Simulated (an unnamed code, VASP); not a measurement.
## PbS in VASP and in the unnamed code

```
Pb S
1.0
     2.07995   -5.99130    0.00000
     2.07995    5.99130    0.00000
     0.00000    0.00000    4.27932
Pb S
2 2
Direct
  0.86944 0.13056 0.75000
  0.13056 0.86944 0.25000
  0.64520 0.35480 0.75000
  0.35480 0.64520 0.25000
```

Alike in both runs: task single point; functional r2SCAN; k mesh 6 × 6 × 4; no spin polarisation.

```csv
,VASP,unnamed code
version,VASP 6.6.1,unnamed code
potentials or method,"VASP PAW PBE potentials, release 64 (Pb_d, S), cutoff 520 eV","plane waves, PAW"
occupations,"methfessel-paxton of order 1, width 0.1 eV",cold
valence electrons in the cell,40,40
```

|  | VASP | unnamed code | unnamed code less VASP |
| --- | --- | --- | --- |
| pressure (GPa) | -0.1 | -0.1 | 0.00 |
| traceless stress, the component that is largest in VASP (GPa) | -0.06 | -0.06 | -0.002 |

VASP's potentials were made for PBE, not for r2SCAN.

Neither program's run includes spin-orbit coupling.
